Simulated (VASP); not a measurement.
# AlN in VASP: a series of runs

The runs below take AlN through single point, relaxation of cell and atoms, with PBE+D3(BJ).

Program: VASP 6.6.1. These are calculated values, not measurements. Logs are shortened: lines on timing, memory, paths and dates and some standing lists are left out, and cuts for length are marked.

## (1) The cell of the first run

The typed cell holds 2 atoms: a = 3.091 Å, b = 3.091 Å, c = 3.091 Å, α = 60.01°, β = 60.01°, γ = 60.01°.

## (2) Single point, PBE+D3(BJ)

File INCAR:

```
SYSTEM = AlN
PREC     = Accurate       ! precision mode
ENCUT    = 520            ! plane-wave cutoff, eV
EDIFF    = 1E-7           ! SCF threshold, eV
ISMEAR   = 0              ! smearing method
SIGMA    = 0.1            ! smearing width, eV
LREAL    = .False.        ! projectors in reciprocal space
LASPH    = .True.         ! aspherical terms in the spheres
NELM     = 60             ! most SCF steps
ALGO     = Normal         ! electronic algorithm
ISIF     = 2              ! what is computed and relaxed
LWAVE    = .False.        ! write WAVECAR
LCHARG   = .True.         ! write CHGCAR
GGA      = PE             ! functional
IVDW     = 12             ! dispersion correction
LELF     = .True.         ! ELF
LVHAR    = .True.       
NBANDS   = 11             ! bands
```

File KPOINTS:

```
regular mesh
0
Gamma
  12 12 12
  0 0 0
```

File POSCAR:

```
AlN
1.0
    1.5458180736      0.8924784809      2.5236162000
   -1.5458180736      0.8924784809      2.5236162000
    0.0000000000     -1.7849569618      2.5236162000
Al N
1 1
Direct
    1.0412146115      1.0412146115      1.0412146115
    0.2912183885      0.2912183885      0.2912183885
```

Potentials or basis: VASP PAW PBE potentials, release 64 (Al, N).

Run with:

```console
$ cat potpaw_PBE.64/Al/POTCAR potpaw_PBE.64/N/POTCAR > POTCAR
$ mpirun -np 1 vasp_std > vasp.out
```

OUTCAR:

```text
SYSTEM = AlN
   PREC = Accurate
   ENCUT = 520
   EDIFF = 1E-7
   ISMEAR = 0
   LREAL = .False.
   LASPH = .True.
   NELM = 60
   ISIF = 2
   GGA = PE
   IVDW = 12
 IVDW          = 12

 ion  position               nearest neighbor table
   1  0.041  0.041  0.041-   2 1.89   2 1.89   2 1.89   2 1.89
   2  0.291  0.291  0.291-   1 1.89   1 1.89   1 1.89   1 1.89

  LATTYP: Found a trigonal (rhomboedric) cell.
 ALAT       =     3.0910694073
 COS(alpha) =     0.4998166357

  Lattice vectors:

 A1 = (   1.5458180736,   0.8924784809,   2.5236162000)
 A2 = (  -1.5458180736,   0.8924784809,   2.5236162000)
 A3 = (   0.0000000000,  -1.7849569618,   2.5236162000)

Analysis of symmetry for initial positions (statically):
=====================================================================
 Subroutine PRICEL returns:
 Original cell was already a primitive cell.

 Routine SETGRP: Setting up the symmetry group for a
 trigonal (rhombohedral) supercell.

 Subroutine GETGRP returns: Found  6 space group operations
 (whereof  6 operations were pure point group operations)
 out of a pool of 12 trial point group operations.

The static configuration has the point symmetry C_3v.

Analysis of symmetry for dynamics (positions and initial velocities):
=====================================================================
 Subroutine PRICEL returns:
 Original cell was already a primitive cell.

 Routine SETGRP: Setting up the symmetry group for a
 trigonal (rhombohedral) supercell.

 Subroutine GETGRP returns: Found  6 space group operations
 (whereof  6 operations were pure point group operations)
 out of a pool of 12 trial point group operations.

The dynamic configuration has the point symmetry C_3v.

 Subroutine INISYM returns: Found  6 space group operations
 (whereof  6 operations are pure point group operations),
 and found     1 'primitive' translations

----------------------------------------------------------------------------------------

                                     Primitive cell

  volume of cell :      20.8896

  direct lattice vectors                    reciprocal lattice vectors
     1.545818074  0.892478481  2.523616200     0.323453328  0.186745866  0.132085589
    -1.545818074  0.892478481  2.523616200    -0.323453328  0.186745866  0.132085589
     0.000000000 -1.784956962  2.523616200     0.000000000 -0.373491732  0.132085589

  length of vectors
     3.091069407  3.091069407  3.091069407     0.396159913  0.396159913  0.396159913

  position of ions in fractional coordinates (direct lattice)
     0.041214612  0.041214612  0.041214612
     0.291218388  0.291218388  0.291218388

  ion indices of the primitive-cell ions
   primitive index   ion index
                 1           1
                 2           2

----------------------------------------------------------------------------------------

 KPOINTS: regular mesh

Automatic generation of k-mesh.
 Grid dimensions read from file:
 generate k-points for:   12   12   12

 Generating k-lattice:

  Cartesian coordinates                     Fractional coordinates (reciprocal lattice)
     0.026954444  0.015562155  0.011007132     0.083333333 -0.000000000 -0.000000000
    -0.026954444  0.015562155  0.011007132    -0.000000000  0.083333333 -0.000000000
     0.000000000 -0.031124311  0.011007132    -0.000000000 -0.000000000  0.083333333

  Length of vectors
     0.033013326  0.033013326  0.033013326

  Shift w.r.t. Gamma in fractional coordinates (k-lattice)
     0.000000000  0.000000000  0.000000000

 Subroutine IBZKPT returns following result:
 ===========================================

 Found    189 irreducible k-points:

 Following reciprocal coordinates:
            Coordinates               Weight
  0.000000  0.000000  0.000000      1.000000
  0.083333 -0.000000 -0.000000      6.000000
  0.166667  0.000000 -0.000000      6.000000
  0.250000  0.000000 -0.000000      6.000000
  0.333333  0.000000  0.000000      6.000000
  0.416667  0.000000 -0.000000      6.000000
[... 16 lines left out ...]
  0.500000  0.166667 -0.000000     12.000000
 -0.416667  0.166667  0.000000     12.000000
 [... further k-points ...]
   k-points           NKPTS =    189   k-points in BZ     NKDIM =    189   number of bands    NBANDS=     11
   number of dos      NEDOS =    301   number of ions     NIONS =      2
   total plane-waves  NPLWV =  13824
   dimension x,y,z NGX =    24 NGY =   24 NGZ =   24
   dimension x,y,z NGXF=    48 NGYF=   48 NGZF=   48
   ions per type =               1   1
   NGX,Y,Z   is equivalent  to a cutoff of  12.91, 12.91, 12.91 a.u.
   NGXF,Y,Z  is equivalent  to a cutoff of  25.82, 25.82, 25.82 a.u.
 SYSTEM =  AlN
   PREC   = accura    normal or accurate (medium, high low for compatibility)
   ISTART =      0    job   : 0-new  1-cont  2-samecut
   ICHARG =      2    charge: 1-file 2-atom 10-const
   ISPIN  =      1    spin polarized calculation?
   LNONCOLLINEAR =      F non collinear calculations
   LSORBIT =      F    spin-orbit coupling
   LASPH  =      T    aspherical Exc in radial PAW
   ENCUT  =  520.0 eV  38.22 Ry    6.18 a.u.   5.75  5.75  5.75*2*pi/ulx,y,z
   NELM   =     60;   NELMIN=  2; NELMDL= -5     # of ELM steps
   EDIFF  = 0.1E-06   stopping-criterion for ELM
   LREAL  =      F    real-space projection
   EDIFFG = 0.1E-05   stopping-criterion for IOM
   NSW    =      0    number of steps for IOM
   IBRION =     -1    ionic relax: 0-MD 1-quasi-New 2-CG
   NFREE  =      0    steps in history (QN), initial steepest desc. (CG)
   ISIF   =      2    stress and relaxation
   ISYM   =      2    0-nonsym 1-usesym 2-fastsym
   POTIM  = 0.5000    time-step for ionic-motion
   TEBEG  =    0.0;   TEEND  =   0.0 temperature during run
   PSTRESS=    0.0 pullay stress
   NELECT =       8.0000    total number of electrons
   NUPDOWN=      -1.0000    fix difference up-down
   EMIN   =  10.00;   EMAX   =-10.00  energy-range for DOS
   EFERMI =   0.00;   METHOD = LEGACY
   ISMEAR =     0;   SIGMA  =   0.10  broadening in eV -4-tet -1-fermi 0-gaus
   EFERMI_NEDOS =   21; number of points for ismear=-14 and -15
   IALGO  =     38    algorithm
   IMIX   =      4    mixing-type and parameters
     AMIX     =   0.40;   BMIX     =  1.00
     AMIX_MAG =   1.60;   BMIX_MAG =  1.00
  volume/ion in A,a.u.               =      10.44        70.49
  Fermi-wavevector in a.u.,A,eV,Ry     =   1.188852  2.246605 19.230066  1.413370
  Thomas-Fermi vector in A             =   2.324973
   LORBIT       =      0    0 simple, 1 ext, 2 COOP (PROOUT), +10 PAW based schemes
   GGA     = PE    functional components
   LHFCALC =     F    Hartree Fock is set to
   AEXX    =    0.0000 exact exchange contribution
   IVDW    =    12    specifies the selected vdW correction
   LEPSILON=     F    determine dielectric tensor
   LRPA    =     F    only Hartree local field effects (RPA)
 non-spin polarized calculation
 Gauss-broadening in eV      SIGMA  =   0.10
  energy-cutoff  :      520.00
  volume of cell :       20.89
 maximum number of plane-waves:       588
   NGX = 11   NGY = 11   NGZ = 11

 number of electron       8.0000000 magnetization

 Free energy of the ion-electron system (eV)
  ---------------------------------------------------
  ext. energy  EPLUGINS =         0.00000000
  ---------------------------------------------------
  free energy    TOTEN  =       -14.84197000 eV

  energy without entropy =      -14.84197000  energy(sigma->0) =      -14.84197000

 E-fermi :   6.4184     XC(G=0): -10.9221

 val. band max:        5.9459221316   @ k =   0.0000   0.0000   0.0000
 cond. band min:       9.2615707109   @ k =   0.5000   0.5000   0.0000
 fundamental gap:      3.3156485793
 Fermi energy:         6.4184055645

 k-point     1 :       0.0000    0.0000    0.0000
  band No.  band energies     occupation
      1      -9.0204      2.00000
      2       5.9443      2.00000
      3       5.9443      2.00000
      4       5.9459      2.00000
      5      10.1176      0.00000
      6      18.4769      0.00000
      7      18.4769      0.00000
      8      18.4842      0.00000
      9      23.6126      0.00000
     10      23.6126      0.00000
     11      25.0089      0.00000

 k-point     2 :       0.0833   -0.0000   -0.0000
  band No.  band energies     occupation
      1      -8.9188      2.00000
      2       5.3552      2.00000
      3       5.9080      2.00000
      4       5.9094      2.00000
      5      10.6035      0.00000
      6      18.1991      0.00000
      7      18.5782      0.00000
      8      18.5845      0.00000
      9      22.5831      0.00000
     10      22.5848      0.00000
     11      24.4004      0.00000

 k-point     3 :       0.1667    0.0000   -0.0000
  band No.  band energies     occupation
      1      -8.6243      2.00000
      2       4.0935      2.00000
      3       5.8124      2.00000
      4       5.8136      2.00000
      5      11.5398      0.00000
      6      17.5672      0.00000
      7      18.6445      0.00000
      8      18.6498      0.00000
      9      21.8113      0.00000
     10      21.8149      0.00000
     11      23.5824      0.00000

 k-point     4 :       0.2500    0.0000   -0.0000
  band No.  band energies     occupation
      1      -8.1731      2.00000
      2       2.6890      2.00000
      3       5.6893      2.00000
      4       5.6903      2.00000
      5      12.3791      0.00000
      6      16.8910      0.00000
      7      18.2492      0.00000
      8      18.2533      0.00000
      9      22.1963      0.00000
     10      22.2019      0.00000
     11      23.1587      0.00000

 k-point     5 :       0.3333    0.0000    0.0000
  band No.  band energies     occupation
      1      -7.6420      2.00000
      2       1.4036      2.00000
      3       5.5740      2.00000
      4       5.5748      2.00000
      5      12.9322      0.00000
      6      16.3241      0.00000
      7      17.6577      0.00000
      8      17.6615      0.00000
      9      23.2553      0.00000
     10      23.4413      0.00000
     11      23.4479      0.00000
[... 211 lines left out ...]
 k-point    21 :       0.3333    0.1667    0.0000
  band No.  band energies     occupation
      1      -7.7011      2.00000
      2       2.2769      2.00000
      3       5.0031      2.00000
      4       5.0851      2.00000
      5      12.5503      0.00000
      6      16.2217      0.00000
      7      17.1642      0.00000
      8      19.1204      0.00000
      9      20.7476      0.00000
     10      25.2143      0.00000
     11      26.1213      0.00000

 k-point    22 :       0.4167    0.1667   -0.0000
  band No.  band energies     occupation
      1      -7.2143      2.00000
      2       1.2973      2.00000
      3       4.6810      2.00000
      4       5.0371      2.00000
      5      12.8011      0.00000
      6      15.5974      0.00000
      7      17.5800      0.00000
      8      18.6386      0.00000
      9      21.6369      0.00000
     10      26.2132      0.00000
     11      26.2760      0.00000

 k-point    23 :       0.5000    0.1667   -0.0000
  band No.  band energies     occupation
      1      -6.8568      2.00000
      2       0.6581      2.00000
      3       4.3754      2.00000
      4       5.0898      2.00000
      5      13.1100      0.00000
      6      15.0932      0.00000
      7      18.0242      0.00000
      8      18.2043      0.00000
      9      22.6540      0.00000
     10      26.2459      0.00000
     11      26.5455      0.00000

 k-point    24 :      -0.4167    0.1667    0.0000
  band No.  band energies     occupation
      1      -6.8017      2.00000
      2       0.5680      2.00000
      3       4.1696      2.00000
      4       5.2321      2.00000
      5      13.5682      0.00000
      6      14.7374      0.00000
      7      17.9617      0.00000
      8      18.1118      0.00000
      9      23.8297      0.00000
     10      24.6802      0.00000
     11      26.4985      0.00000

 [... further k-points ...]

------------------------ aborting loop because EDIFF is reached ----------------------------------------

 Edisp (eV)   -0.53793

 E8    (eV) :    -0.2104

  FORCE on cell =-STRESS in cart. coord.  units (eV):
  Direction    XX          YY          ZZ          XY          YZ          ZX
  --------------------------------------------------------------------------------------
  -------------------------------------------------------------------------------------
  Total      -0.03099    -0.03099    -0.01512    -0.00000     0.00000    -0.00000
  in kB      -2.37702    -2.37702    -1.15981    -0.00000     0.00000    -0.00000
  external pressure =       -1.97 kB  Pullay stress =        0.00 kB

 VOLUME and BASIS-vectors are now :
 -----------------------------------------------------------------------------
  energy-cutoff  :      520.00
  volume of cell :       20.89
      direct lattice vectors                 reciprocal lattice vectors
     1.545818074  0.892478481  2.523616200     0.323453328  0.186745866  0.132085589
    -1.545818074  0.892478481  2.523616200    -0.323453328  0.186745866  0.132085589
     0.000000000 -1.784956962  2.523616200     0.000000000 -0.373491732  0.132085589

 POSITION                                       TOTAL-FORCE (eV/Angst)
 -----------------------------------------------------------------------------------
      0.00000      0.00000      0.31203         0.000000     -0.000000     -0.002482
      0.00000      0.00000      2.20477         0.000000      0.000000      0.002482
 -----------------------------------------------------------------------------------
    total drift:                                0.000000     -0.000000     -0.000007

  FREE ENERGIE OF THE ION-ELECTRON SYSTEM (eV)
  ---------------------------------------------------
  free  energy   TOTEN  =       -15.3798956610 eV

  energy  without entropy=      -15.3798956610  energy(sigma->0) =      -15.37989566
```

Run time: 13 s. Hardware: 1 thread of Intel Xeon 6975P-C (Granite Rapids), shared host; peak memory 0.17 GiB.

Results:

```yaml
Free_energy: -15.3799 eV
Pressure: -0.2 GPa
Band_gap_on_the_k_mesh: 3.32 eV, indirect (least direct gap 4.17 eV)
Dispersion_energy_per_atom: -0.269 eV
```

Forces on the atoms (eV/Å):
```
Al   0.000  0.000 -0.002
N    0.000  0.000  0.002
```

A k mesh can miss the band edges. Expect the measured gap to be larger: semilocal functionals such as PBE lack the derivative discontinuity.

## (3) Single point, PBE+D3(BJ)

File INCAR:

```
ALGO = Normal
EDIFF = 1E-7
ENCUT = 520
GGA = PE
ISIF = 2
ISMEAR = 0
IVDW = 12
LASPH = True
LCHARG = False
LREAL = False
LWAVE = False
NBANDS = 26
NELM = 100
PREC = Accurate
SIGMA = 0.02
```

File KPOINTS:

```
k-points
0
Gamma
  6 6 6
```

File POSCAR:

```
AlN
1.0
   -3.0915575766     -1.7849115991      2.5241694073
    3.0915575766     -1.7849115991      2.5241694073
    0.0000000000      3.5698231981      2.5241694073
Al N
4 4
Direct
    1.0412262265      1.0412262265      1.0412262265
    0.5412262265      0.5412262265      1.0412262265
    0.5412262265      1.0412262265      0.5412262265
    1.0412262265      0.5412262265      0.5412262265
    0.2912067735      0.2912067735      0.2912067735
    0.7912067735      0.7912067735      0.2912067735
    0.7912067735      0.2912067735      0.7912067735
    0.2912067735      0.7912067735      0.7912067735
```

Potentials or basis: VASP PAW PBE potentials, release 64 (Al, N).

Run with:

```console
$ cat potpaw_PBE.64/Al/POTCAR potpaw_PBE.64/N/POTCAR > POTCAR
$ mpirun -np 1 vasp_std > vasp.out
```

Wall time 36 s (1 thread of Intel Xeon 6975P-C (Granite Rapids), shared host); peak memory 0.22 GiB.

It converged, with:

```yaml
Free_energy: -61.5196 eV
Pressure: -0.2 GPa
Band_gap_on_the_k_mesh: 3.32 eV
Dispersion_energy_per_atom: -0.269 eV
```

Forces on the atoms (eV/Å):
```
Al   0.000  0.000 -0.002
Al   0.000  0.000 -0.002
Al   0.000  0.000 -0.002
Al   0.000  0.000 -0.002
N    0.000  0.000  0.002
N    0.000  0.000  0.002
N    0.000  0.000  0.002
N    0.000  0.000  0.002
```

Levels at points of the mesh, in eV from the valence-band top:
| k point | band 14 | band 15 | band 16 | band 17 | band 18 | band 19 |
| --- | --- | --- | --- | --- | --- | --- |
| (0.00, 0.00, 0.00) | 0.00 | 0.00 | 0.00 | 3.32 | 3.32 | 3.32 |
| (0.50, 0.00, 0.00) | -0.98 | -0.98 | -0.98 | 5.95 | 5.95 | 6.04 |
| (0.50, 0.50, 0.00) | -0.52 | -0.52 | -0.52 | 7.80 | 7.80 | 7.80 |
| (0.50, 0.50, 0.50) | -0.48 | -0.48 | -0.48 | 7.35 | 7.35 | 7.35 |

(Part 1 of 2 ends here.)
